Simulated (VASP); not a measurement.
# Ru (P6_3/mmc) in VASP: further runs

The runs below take Ru through single point, with PBE.

Program: VASP 6.6.1. These are calculated values, not measurements. Logs are shortened: lines on timing, memory, paths and dates and some standing lists are left out, and cuts for length are marked.

**1. The cell of the first run**

It takes space group P6_3/mmc (No. 194, hexagonal). Conventional cell: a = 2.760 Å, b = 2.760 Å, c = 4.342 Å, α = 90.00°, β = 90.00°, γ = 120.00°. Within 3.6 Å of Ru (site symmetry -6m2) lie 12 Ru at 2.69 to 2.76 Å.

**2. Single point, PBE, collinear spin, ferromagnetic start (14.32 Å³/atom)**

Contents of INCAR:

```
SYSTEM = Ru
  PREC = Accurate
  ENCUT = 520
  EDIFF = 1E-6
  ISMEAR = -1
  SIGMA = 0.05
  LREAL = .FALSE.
  LASPH = .TRUE.
  NELM = 150
  ALGO = Normal
  ISIF = 2
  LWAVE = .FALSE.
  LCHARG = .FALSE.
  ISPIN = 2
  MAGMOM = 1 1
  LORBIT = 11
  LMAXMIX = 4
  GGA = PE
  NBANDS = 25
```

Contents of KPOINTS:

```
Automatic mesh
0
G
  22 22 12
  0 0 0
```

Contents of POSCAR:

```
Ru
1.0
    2.7596756782      0.0000000000      0.0000000000
   -1.3798378391      2.3899492435      0.0000000000
    0.0000000000      0.0000000000      4.3421258582
Ru
2
Direct
    0.3333333333      0.6666666667      0.2500000000
    0.6666666667      0.3333333333      0.7500000000
```

Potentials or basis: VASP PAW PBE potentials, release 64 (Ru_pv).

Run with:

```bash
cat potpaw_PBE.64/Ru_pv/POTCAR > POTCAR
mpirun -np 1 vasp_std > vasp.out
```

OUTCAR:

```text
SYSTEM = Ru
   PREC = Accurate
   ENCUT = 520
   EDIFF = 1E-6
   ISMEAR = -1
   LREAL = .FALSE.
   LASPH = .TRUE.
   NELM = 150
   ISIF = 2
   ISPIN = 2
   LORBIT = 11
   GGA = PE

 ion  position               nearest neighbor table
   1  0.333  0.667  0.250-   2 2.69   2 2.69   2 2.69   2 2.69   2 2.69   2 2.69
   2  0.667  0.333  0.750-   1 2.69   1 2.69   1 2.69   1 2.69   1 2.69   1 2.69

  LATTYP: Found a hexagonal cell.
 ALAT       =     2.7596756782
 C/A-ratio  =     1.5734188957

  Lattice vectors:

 A1 = (   2.7596756782,   0.0000000000,   0.0000000000)
 A2 = (  -1.3798378391,   2.3899492435,   0.0000000000)
 A3 = (   0.0000000000,   0.0000000000,   4.3421258582)

Analysis of symmetry for initial positions (statically):
=====================================================================
 Subroutine PRICEL returns:
 Original cell was already a primitive cell.

 Routine SETGRP: Setting up the symmetry group for a
 hexagonal supercell.

 Subroutine GETGRP returns: Found 24 space group operations
 (whereof 12 operations were pure point group operations)
 out of a pool of 24 trial point group operations.

The static configuration has the point symmetry D_3d.
 The point group associated with its full space group is D_6h.

Analysis of symmetry for dynamics (positions and initial velocities):
=====================================================================
 Subroutine PRICEL returns:
 Original cell was already a primitive cell.

 Routine SETGRP: Setting up the symmetry group for a
 hexagonal supercell.

 Subroutine GETGRP returns: Found 24 space group operations
 (whereof 12 operations were pure point group operations)
 out of a pool of 24 trial point group operations.

The dynamic configuration has the point symmetry D_3d.
 The point group associated with its full space group is D_6h.

Analysis of structural, dynamic, and magnetic symmetry:
=====================================================================
 Subroutine PRICEL returns:
 Original cell was already a primitive cell.

 Routine SETGRP: Setting up the symmetry group for a
 hexagonal supercell.

 Subroutine GETGRP returns: Found 24 space group operations
 (whereof 12 operations were pure point group operations)
 out of a pool of 24 trial point group operations.

The overall configuration has the point symmetry D_3d.
 The point group associated with its full space group is D_6h.

 Subroutine INISYM returns: Found 24 space group operations
 (whereof 12 operations are pure point group operations),
 and found     1 'primitive' translations

----------------------------------------------------------------------------------------

                                     Primitive cell

  volume of cell :      28.6384

  direct lattice vectors                    reciprocal lattice vectors
     2.759675678  0.000000000  0.000000000     0.362361421  0.209209464  0.000000000
    -1.379837839  2.389949243  0.000000000     0.000000000  0.418418928  0.000000000
     0.000000000  0.000000000  4.342125858     0.000000000  0.000000000  0.230301938

  length of vectors
     2.759675678  2.759675678  4.342125858     0.418418928  0.418418928  0.230301938

  position of ions in fractional coordinates (direct lattice)
     0.333333333  0.666666667  0.250000000
     0.666666667  0.333333333  0.750000000

  ion indices of the primitive-cell ions
   primitive index   ion index
                 1           1
                 2           2

----------------------------------------------------------------------------------------

 KPOINTS: Automatic mesh

Automatic generation of k-mesh.
 Grid dimensions read from file:
 generate k-points for:   22   22   12

 Generating k-lattice:

  Cartesian coordinates                     Fractional coordinates (reciprocal lattice)
     0.016470974  0.009509521  0.000000000     0.045454545 -0.000000000  0.000000000
     0.000000000  0.019019042  0.000000000     0.000000000  0.045454545  0.000000000
     0.000000000  0.000000000  0.019191828     0.000000000  0.000000000  0.083333333

  Length of vectors
     0.019019042  0.019019042  0.019191828

  Shift w.r.t. Gamma in fractional coordinates (k-lattice)
     0.000000000  0.000000000  0.000000000

 Subroutine IBZKPT returns following result:
 ===========================================

 Found    364 irreducible k-points:

 Following reciprocal coordinates:
            Coordinates               Weight
  0.000000  0.000000  0.000000      1.000000
  0.045455  0.000000  0.000000      6.000000
  0.090909  0.000000  0.000000      6.000000
  0.136364  0.000000  0.000000      6.000000
  0.181818  0.000000  0.000000      6.000000
  0.227273 -0.000000  0.000000      6.000000
[... 16 lines left out ...]
  0.090909  0.090909  0.000000      6.000000
  0.136364  0.090909  0.000000     12.000000
 [... further k-points ...]
   k-points           NKPTS =    364   k-points in BZ     NKDIM =    364   number of bands    NBANDS=     25
   number of dos      NEDOS =    301   number of ions     NIONS =      2
   total plane-waves  NPLWV =  18432
   dimension x,y,z NGX =    24 NGY =   24 NGZ =   32
   dimension x,y,z NGXF=    48 NGYF=   48 NGZF=   64
   ions per type =               2
   NGX,Y,Z   is equivalent  to a cutoff of  14.46, 14.46, 12.25 a.u.
   NGXF,Y,Z  is equivalent  to a cutoff of  28.92, 28.92, 24.50 a.u.
 SYSTEM =  Ru
   PREC   = accura    normal or accurate (medium, high low for compatibility)
   ISTART =      0    job   : 0-new  1-cont  2-samecut
   ICHARG =      2    charge: 1-file 2-atom 10-const
   ISPIN  =      2    spin polarized calculation?
   LNONCOLLINEAR =      F non collinear calculations
   LSORBIT =      F    spin-orbit coupling
   LASPH  =      T    aspherical Exc in radial PAW
   ENCUT  =  520.0 eV  38.22 Ry    6.18 a.u.   5.13  5.13  8.07*2*pi/ulx,y,z
   NELM   =    150;   NELMIN=  2; NELMDL= -5     # of ELM steps
   EDIFF  = 0.1E-05   stopping-criterion for ELM
   LREAL  =      F    real-space projection
   EDIFFG = 0.1E-04   stopping-criterion for IOM
   NSW    =      0    number of steps for IOM
   IBRION =     -1    ionic relax: 0-MD 1-quasi-New 2-CG
   NFREE  =      0    steps in history (QN), initial steepest desc. (CG)
   ISIF   =      2    stress and relaxation
   ISYM   =      2    0-nonsym 1-usesym 2-fastsym
   POTIM  = 0.5000    time-step for ionic-motion
   TEBEG  =    0.0;   TEEND  =   0.0 temperature during run
   PSTRESS=    0.0 pullay stress
   NELECT =      28.0000    total number of electrons
   NUPDOWN=      -1.0000    fix difference up-down
   EMIN   =  10.00;   EMAX   =-10.00  energy-range for DOS
   EFERMI =   0.00;   METHOD = LEGACY
   ISMEAR =    -1;   SIGMA  =   0.05  broadening in eV -4-tet -1-fermi 0-gaus
   EFERMI_NEDOS =   21; number of points for ismear=-14 and -15
   IALGO  =     38    algorithm
   IMIX   =      4    mixing-type and parameters
     AMIX     =   0.40;   BMIX     =  1.00
     AMIX_MAG =   1.60;   BMIX_MAG =  1.00
  volume/ion in A,a.u.               =      14.32        96.63
  Fermi-wavevector in a.u.,A,eV,Ry     =   1.624842  3.070506 35.920897  2.640111
  Thomas-Fermi vector in A             =   2.718063
   LORBIT       =     11    0 simple, 1 ext, 2 COOP (PROOUT), +10 PAW based schemes
   GGA     = PE    functional components
   LHFCALC =     F    Hartree Fock is set to
   AEXX    =    0.0000 exact exchange contribution
   IVDW    =     0    specifies the selected vdW correction
   LEPSILON=     F    determine dielectric tensor
   LRPA    =     F    only Hartree local field effects (RPA)
 spin polarized calculation
  energy-cutoff  :      520.00
  volume of cell :       28.64
 maximum number of plane-waves:       786
 NGX is ok and might be reduce to    24

 number of electron      28.0000013 magnetization       0.0014901

 number of electron      28.0000013 magnetization      -0.0003393

 Free energy of the ion-electron system (eV)
  ---------------------------------------------------
  ext. energy  EPLUGINS =         0.00000000
  ---------------------------------------------------
  free energy    TOTEN  =       -18.43776204 eV

  energy without entropy =      -18.42500342  energy(sigma->0) =      -18.43138273

 E-fermi :  11.8950     XC(G=0): -13.7918

 val. band max:       11.8926250478   @ k =   0.3182   0.0000   0.0833
 cond. band min:      11.8962878459   @ k =   0.1818   0.1364   0.1667
 fundamental gap:      0.0036627981
 Fermi energy:        11.8949977793

 spin component 1

 k-point     1 :       0.0000    0.0000    0.0000
  band No.  band energies     occupation
      1     -31.5760      1.00000
      2     -30.7926      1.00000
      3     -30.7926      1.00000
      4     -30.6441      1.00000
      5     -30.6441      1.00000
      6     -30.6062      1.00000
[... 17 lines left out ...]
     24      29.9064      0.00000
     25      33.9926      0.00000
[... 621 lines left out ...]
      3     -30.9143      1.00000
      4     -30.8088      1.00000
      5     -30.6875      1.00000
      6     -30.6604      1.00000
[... 17 lines left out ...]
     24      29.8996      0.00000
     25      30.6207      0.00000

 [... further k-points ...]

 spin component 2

 k-point     1 :       0.0000    0.0000    0.0000
  band No.  band energies     occupation
      1     -31.5761      1.00000
      2     -30.7927      1.00000
      3     -30.7927      1.00000
      4     -30.6442      1.00000
      5     -30.6442      1.00000
      6     -30.6063      1.00000
[... 17 lines left out ...]
     24      29.9062      0.00000
     25      33.9925      0.00000
[... 621 lines left out ...]
      3     -30.9144      1.00000
      4     -30.8089      1.00000
      5     -30.6876      1.00000
      6     -30.6605      1.00000
[... 17 lines left out ...]
     24      29.8994      0.00000
     25      30.6205      0.00000

 [... further k-points ...]

------------------------ aborting loop because EDIFF is reached ----------------------------------------

  FORCE on cell =-STRESS in cart. coord.  units (eV):
  Direction    XX          YY          ZZ          XY          YZ          ZX
  --------------------------------------------------------------------------------------
  -------------------------------------------------------------------------------------
  Total       -2.0363604     -2.0363604     -1.9906510      0.0000000     -0.0000000      0.0000000
  in kB     -113.9242300   -113.9242300   -111.3670143      0.0000000     -0.0000000      0.0000000
  external PRESSURE =    -113.0718247 kB  Pullay stress =       0.0000000 kB

 VOLUME and BASIS-vectors are now :
 -----------------------------------------------------------------------------
  energy-cutoff  :      520.00
  volume of cell :       28.64
      direct lattice vectors                 reciprocal lattice vectors
     2.759675678  0.000000000  0.000000000     0.362361421  0.209209464  0.000000000
    -1.379837839  2.389949243  0.000000000     0.000000000  0.418418928  0.000000000
     0.000000000  0.000000000  4.342125858     0.000000000  0.000000000  0.230301938

 POSITION                                       TOTAL-FORCE (eV/Angst)
 -----------------------------------------------------------------------------------
     -0.00000      1.59330      1.08553         0.000000      0.000000      0.000000
      1.37984      0.79665      3.25659        -0.000000     -0.000000      0.000000
 -----------------------------------------------------------------------------------
    total drift:                               -0.000000      0.000000     -0.000000

  FREE ENERGIE OF THE ION-ELECTRON SYSTEM (eV)
  ---------------------------------------------------
  free  energy   TOTEN  =       -18.4377620407 eV

  energy  without entropy=      -18.4250034155  energy(sigma->0) =      -18.43138273

 total charge

# of ion       s       p       d       tot
------------------------------------------
    1        0.385   6.281   5.897  12.563
    2        0.385   6.281   5.897  12.563
--------------------------------------------------
tot          0.770  12.562  11.795  25.126

 magnetization (x)

# of ion       s       p       d       tot
------------------------------------------
    1       -0.000  -0.000  -0.000  -0.000
    2       -0.000  -0.000  -0.000  -0.000
--------------------------------------------------
tot         -0.000  -0.000  -0.000  -0.000
```

Run time: 5.8 min. Hardware: 1 thread of Intel Xeon 8259CL, shared host; peak memory 0.43 GiB.

Results:

```yaml
Free_energy: -18.4378 eV
Pressure: -11.3 GPa
Band_gap_on_the_k_mesh: zero (filled and empty bands overlap)
Net_moment: 0.00 μB per cell
Valence_electrons_inside_the_program's_atomic_spheres: Ru 12.56
```

Stress tensor (GPa, compression positive):
```
-11.39   0.00   0.00
  0.00 -11.39   0.00
  0.00   0.00 -11.14
```

Levels at points of the mesh, in eV from the Fermi level:
Spin up:
```tsv
k point	band 11	band 12	band 13	band 14	band 15	band 16	band 17	band 18
(0.00, 0.00, 0.00)	-2.19	-1.77	-1.77	-1.33	-1.33	1.08	1.08	1.30
(0.50, 0.00, 0.00)	-1.91	-1.72	-1.39	1.26	1.65	1.76	3.77	5.72
(0.00, 0.00, 0.50)	-2.57	-2.57	-2.52	-2.52	0.49	0.49	0.49	0.49
(0.50, 0.00, 0.50)	-1.00	-1.00	0.41	0.41	1.50	1.50	3.19	3.19
```
Spin down:
```
           k point  band 10  band 11  band 12  band 13  band 14  band 15  band 16  band 17  band 18  band 19
(0.00, 0.00, 0.00)    -2.40    -2.19    -1.77    -1.77    -1.33    -1.33     1.08     1.08     1.30     9.75
(0.50, 0.00, 0.00)    -2.82    -1.91    -1.72    -1.39     1.26     1.65     1.76     3.77     5.72    10.47
(0.00, 0.00, 0.50)    -2.57    -2.57    -2.57    -2.52    -2.52     0.49     0.49     0.49     0.49    10.48
(0.50, 0.00, 0.50)    -4.17    -1.00    -1.00     0.41     0.41     1.50     1.50     3.19     3.19     9.92
```

Caveat: the cell stands under tension.

**3. Single point, PBE, collinear spin, ferromagnetic start**

This run uses another cell than the first one, of 13.77 Å³/atom.

Contents of INCAR:

```
PREC = Accurate
ENCUT = 500
EDIFF = 1E-6
ISMEAR = -1
SIGMA = 0.1
LREAL = False
LASPH = True
NELM = 200
ALGO = Normal
ISIF = 2
LWAVE = False
LCHARG = False
ISPIN = 2
MAGMOM = 1 1
LORBIT = 11
LMAXMIX = 4
GGA = PE
NBANDS = 25
GGA_COMPAT = False
```

Contents of KPOINTS:

```
Automatic mesh
0
Gamma
  7 7 4
```

Contents of POSCAR:

```
Ru
1.0
    2.7238316773      0.0000000000      0.0000000000
   -1.3619158386      2.3589074281      0.0000000000
    0.0000000000      0.0000000000      4.2857282297
Ru
2
Direct
    0.3333333333      0.6666666667      0.2500000000
    0.6666666667      0.3333333333      0.7500000000
```

Potentials or basis: VASP PAW PBE potentials, release 64 (Ru_pv).

Run with:

```bash
cat potpaw_PBE.64/Ru_pv/POTCAR > POTCAR
mpirun -np 1 vasp_std > vasp.out
```

It took 16 s on 1 thread of Intel Xeon 8481C, shared host; peak memory 0.16 GiB.

The run converged. Its results:

```yaml
Free_energy: -18.4551 eV
Pressure: 0.7 GPa
Band_gap_on_the_k_mesh: zero (filled and empty bands overlap)
Net_moment: 0.00 μB per cell
Valence_electrons_inside_the_program's_atomic_spheres: Ru 12.65
```

Stress tensor (GPa, compression positive):
```
 1.63  0.00  0.00
 0.00  1.63  0.00
 0.00  0.00 -1.28
```

Levels at points of the mesh, in eV from the Fermi level:
Spin up:
| k point | band 11 | band 12 | band 13 | band 14 | band 15 | band 16 | band 17 | band 18 |
| --- | --- | --- | --- | --- | --- | --- | --- | --- |
| (0.00, 0.00, 0.00) | -2.36 | -1.87 | -1.87 | -1.44 | -1.44 | 1.12 | 1.12 | 1.29 |
| (0.00, 0.00, 0.50) | -2.74 | -2.74 | -2.68 | -2.68 | 0.50 | 0.50 | 0.50 | 0.50 |
Spin down:
```tsv
k point	band 12	band 13	band 14	band 15	band 16	band 17
(0.00, 0.00, 0.00)	-1.87	-1.87	-1.44	-1.44	1.12	1.12
(0.00, 0.00, 0.50)	-2.74	-2.68	-2.68	0.51	0.51	0.51
```

Caveat: the k points lie up to 0.38 Å⁻¹ apart, too coarse for converged energies and pressures of a metal.
